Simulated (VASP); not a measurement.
# BeBr (Pm-3m) in VASP: a series of runs, part 2 of 2

VASP 6.6.1. Earlier steps stand in the parts before.

**3. Relaxation of cell and atoms, PBE**

Contents of INCAR:

```
SYSTEM = BeBr
ALGO = Normal ; EDIFF = 1E-7
EDIFFG = -0.01 ; ENCUT = 600
GGA = PE ; GGA_COMPAT = .FALSE.
IBRION = 2 ; ISIF = 3
ISMEAR = -1 ; LASPH = .TRUE.
LCHARG = .FALSE. ; LREAL = .FALSE.
LWAVE = .FALSE. ; NELM = 120
NELMIN = 4 ; NSW = 60
PREC = Accurate ; SIGMA = 0.1
```

Contents of KPOINTS:

```
k-points
0
G
  5 5 5
  0 0 0
```

Contents of POSCAR:

```
BeBr
1.0
    3.4884240000      0.0000000000      0.0000000000
    0.0000000000      3.4884240000      0.0000000000
    0.0000000000      0.0000000000      3.4884240000
Be Br
1 1
Direct
    0.0000000000      0.0000000000      0.0000000000
    0.5000000000      0.5000000000      0.5000000000
```

Potentials or basis: VASP PAW PBE potentials, release 64 (Be, Br).

Command:

```console
cat potpaw_PBE.64/Be/POTCAR potpaw_PBE.64/Br/POTCAR > POTCAR
mpirun -np 1 vasp_std > vasp.out
```

OUTCAR:

```text
SYSTEM = BeBr
   EDIFF = 1E-7
   EDIFFG = -0.01
   ENCUT = 600
   GGA = PE
   IBRION = 2
   ISIF = 3
   ISMEAR = -1
   LASPH = .TRUE.
   LREAL = .FALSE.
   NELM = 120
   NELMIN = 4
   NSW = 60
   PREC = Accurate

 ion  position               nearest neighbor table
   1  0.000  0.000  0.000-
   2  0.500  0.500  0.500-

  LATTYP: Found a simple cubic cell.
 ALAT       =     3.4884240000

  Lattice vectors:

 A1 = (   3.4884240000,   0.0000000000,   0.0000000000)
 A2 = (   0.0000000000,   3.4884240000,   0.0000000000)
 A3 = (   0.0000000000,   0.0000000000,   3.4884240000)

Analysis of symmetry for initial positions (statically):
=====================================================================
 Subroutine PRICEL returns:
 Original cell was already a primitive cell.

 Routine SETGRP: Setting up the symmetry group for a
 simple cubic supercell.

 Subroutine GETGRP returns: Found 48 space group operations
[... 127 lines left out ...]
   GGA     = PE    functional components
   LHFCALC =     F    Hartree Fock is set to
   AEXX    =    0.0000 exact exchange contribution
   IVDW    =     0    specifies the selected vdW correction
   LEPSILON=     F    determine dielectric tensor
   LRPA    =     F    only Hartree local field effects (RPA)
 conjugate gradient relaxation of ions
 non-spin polarized calculation
  energy-cutoff  :      600.00
  volume of cell :       42.45
 maximum number of plane-waves:      1423
 NGX is ok and might be reduce to    28

--------------------------------------- Ionic step        1  -------------------------------------------

 number of electron       8.9999997 magnetization

 Free energy of the ion-electron system (eV)
  ---------------------------------------------------
  ext. energy  EPLUGINS =         0.00000000
  ---------------------------------------------------
  free energy    TOTEN  =        -3.73836877 eV

  energy without entropy =       -3.70538748  energy(sigma->0) =       -3.72187812

------------------------ aborting loop because EDIFF is reached ----------------------------------------

  FORCE on cell =-STRESS in cart. coord.  units (eV):
  Direction    XX          YY          ZZ          XY          YZ          ZX
  --------------------------------------------------------------------------------------
  -------------------------------------------------------------------------------------
  Total       -1.1503024     -1.1503024     -1.1503024      0.0000000      0.0000000      0.0000000
  in kB      -43.4145014    -43.4145014    -43.4145014      0.0000000      0.0000000      0.0000000
  external PRESSURE =     -43.4145014 kB  Pullay stress =       0.0000000 kB
[... 437 lines left out ...]
--------------------------------------- Ionic step        7  -------------------------------------------

 number of electron       9.0000002 magnetization

 Free energy of the ion-electron system (eV)
  ---------------------------------------------------
  ext. energy  EPLUGINS =         0.00000000
  ---------------------------------------------------
  free energy    TOTEN  =        -3.89743216 eV

  energy without entropy =       -3.88076441  energy(sigma->0) =       -3.88909828

 E-fermi :   5.9052     XC(G=0):  -9.9320

 val. band max:        5.8117007319   @ k =   0.4000   0.4000   0.4000
 cond. band min:       6.3833653936   @ k =   0.4000   0.0000   0.0000
 fundamental gap:      0.5716646617
 Fermi energy:         5.9051928345
[... 137 lines left out ...]
  FREE ENERGIE OF THE ION-ELECTRON SYSTEM (eV)
  ---------------------------------------------------
  free  energy   TOTEN  =        -3.8974321572 eV

  energy  without entropy=       -3.8807644107  energy(sigma->0) =       -3.88909828

 reached required accuracy - stopping structural energy minimisation
```

OSZICAR:

```text
N       E                     dE             d eps       ncg     rms          rms(c)
DAV:   1     0.367949052527E+02    0.36795E+02   -0.41721E+03   160   0.984E+02
DAV:   2    -0.106031845043E+01   -0.37855E+02   -0.36922E+02   216   0.131E+02
DAV:   3    -0.381242659807E+01   -0.27521E+01   -0.27519E+01   208   0.422E+01
[... 65 lines left out ...]
DAV:   1    -0.389758271832E+01   -0.16741E-03   -0.32426E-03   160   0.391E-01    0.604E-02
DAV:   2    -0.389744889163E+01    0.13383E-03   -0.37982E-04   168   0.113E-01    0.248E-02
DAV:   3    -0.389743391905E+01    0.14973E-04   -0.83086E-05   168   0.581E-02    0.229E-02
DAV:   4    -0.389743225694E+01    0.16621E-05   -0.37977E-06   168   0.139E-02    0.596E-03
DAV:   5    -0.389743215719E+01    0.99747E-07   -0.96570E-07   160   0.613E-03
   7 F= -.38974322E+01 E0= -.38890983E+01  d E =-.168336E-04
```

CONTCAR:

```text
BeBr
   1.00000000000000
     3.2314049636528965   -0.0000000000000000    0.0000000000000000
     0.0000000000000000    3.2314049636528965    0.0000000000000000
     0.0000000000000000    0.0000000000000000    3.2314049636528965
  Be              Br
     1     1
Direct
     1.0000000000000000    1.0000000000000000    0.0000000000000000
     0.5000000000000000    0.5000000000000000    0.5000000000000000

  0.00000000E+00  0.00000000E+00  0.00000000E+00
  0.00000000E+00  0.00000000E+00  0.00000000E+00
```

It took 39 s on 1 thread of Intel Xeon (Emerald Rapids), shared host; peak memory 0.16 GiB.

What came out:

| Quantity | Value |
| --- | --- |
| Free energy | -3.8974 eV |
| Relaxed volume | 16.87 Å³/atom |
| Relaxed cell | a = 3.231 Å, b = 3.231 Å, c = 3.231 Å, α = 90.00°, β = 90.00°, γ = 90.00° |
| Space group after relaxing (to 0.1 Å) | Pm-3m (No. 221) |
| Energy gained by relaxing | 79.5 meV/atom |
| Ionic steps | 7 |
| Pressure after relaxing | 0.0 GPa |
| Band gap on the k mesh | zero (an odd number of electrons rules out a gap without spin polarisation) |

The path:
| step | energy change (eV) | largest force (eV/Å) | pressure (GPa) | volume (Å³) |
| --- | --- | --- | --- | --- |
| 1 | 0.0000 | 0.0000 | -4.34 | 42.45 |
| 2 | -0.0784 | 0.0000 | -3.21 | 39.01 |
| 3 | -0.1484 | 0.0000 | 2.57 | 32.35 |
| 4 | -0.1526 | 0.0000 | -1.68 | 34.91 |
| 5 | -0.1590 | 0.0000 | -0.17 | 33.84 |
| 6 | -0.1590 | 0.0000 | 0.10 | 33.68 |
| 7 | -0.1591 | 0.0000 | -0.02 | 33.74 |

Final structure:
```
Be Br
1.0
     3.23140    0.00000    0.00000
     0.00000    3.23140    0.00000
     0.00000    0.00000    3.23140
Be Br
1 1
Direct
  0.00000 0.00000 0.00000
  0.50000 0.50000 0.50000
```

Caveat: the k points lie up to 0.39 Å⁻¹ apart in the final cell, too coarse for converged energies and pressures of a metal; the volume moved by over 15 % at a fixed basis, so the end points are rough; an odd number of electrons without spin polarisation forces a metal; a magnetic or distorted state may lie lower.

**4. Single point, RPBE**

This run uses another cell than the first one, of 17.39 Å³/atom.

Contents of INCAR:

```
SYSTEM = BeBr
  PREC = Accurate
  ENCUT = 600
  EDIFF = 1E-6
  ISMEAR = -1
  SIGMA = 0.1
  LREAL = .False.
  LASPH = .True.
  NELM = 120
  ALGO = Normal
  ISIF = 2
  LWAVE = .False.
  LCHARG = .False.
  GGA = RP
  NBANDS = 12
  GGA_COMPAT = .False.
```

Contents of KPOINTS:

```
Automatic mesh
0
Gamma
  5 5 5
  0 0 0
```

Contents of POSCAR:

```
BeBr
1.0
    3.2639189925      0.0000000000      0.0000000000
    0.0000000000      3.2639189925      0.0000000000
    0.0000000000      0.0000000000      3.2639189925
Be Br
1 1
Direct
    0.0000000000      0.0000000000      0.0000000000
    0.5000000000      0.5000000000      0.5000000000
```

Command:

```console
cat potpaw_PBE.64/Be/POTCAR potpaw_PBE.64/Br/POTCAR > POTCAR
mpirun -np 1 vasp_std > vasp.out
```

Wall time 5.2 s (1 thread of Intel Xeon 8481C, shared host); peak memory 0.15 GiB.

It converged, with:

```yaml
Free_energy: -3.2784 eV
Pressure: 0.0 GPa
Band_gap_on_the_k_mesh: zero (an odd number of electrons rules out a gap without spin polarisation)
```

Levels at points of the mesh, in eV from the Fermi level:
| k point | band 1 | band 2 | band 3 | band 4 | band 5 | band 6 | band 7 | band 8 | band 9 |
| --- | --- | --- | --- | --- | --- | --- | --- | --- | --- |
| (0.00, 0.00, 0.00) | -17.99 | -3.80 | -3.80 | -3.80 | -2.30 | 4.37 | 4.37 | 6.48 | 6.48 |

Caveat: the k points lie up to 0.39 Å⁻¹ apart, too coarse for converged energies and pressures of a metal; the PAW data sets were made with another functional, which shifts forces and pressure a little; an odd number of electrons without spin polarisation forces a metal; a magnetic or distorted state may lie lower.

**5. Summary**

```csv
task,level,cell,smearing,gap on the mesh (eV),pressure (GPa),relaxed volume (Å³/atom)
relaxation of cell and atoms,PBE,"relaxed from a = 3.488 Å, 2 atoms",fermi-dirac 0.005 eV,none,-0.1,16.88
relaxation of cell and atoms,PBE,"relaxed from a = 3.488 Å, 2 atoms",fermi-dirac 0.1 eV,none,0.0,16.87
single point,RPBE,"a = 3.264 Å, 2 atoms",fermi-dirac 0.1 eV,none,0.0,-
```

Alike in all rows: potentials or basis VASP PAW PBE potentials, release 64 (Be, Br); no spin polarisation; k mesh 5 × 5 × 5; cutoff (eV) 600.

Caveats: all runs use coarse meshes; an odd number of electrons without spin polarisation forces a metal; a magnetic or distorted state may lie lower; the volume moved by over 15 % at a fixed basis, so the end points are rough (at least some runs); the PAW data sets were made with another functional, which shifts forces and pressure a little (at least some runs).

Absolute energies hang on the potentials; compare differences alone.

The gap in the log of VASP goes by the Fermi energy; the results here count the filled bands.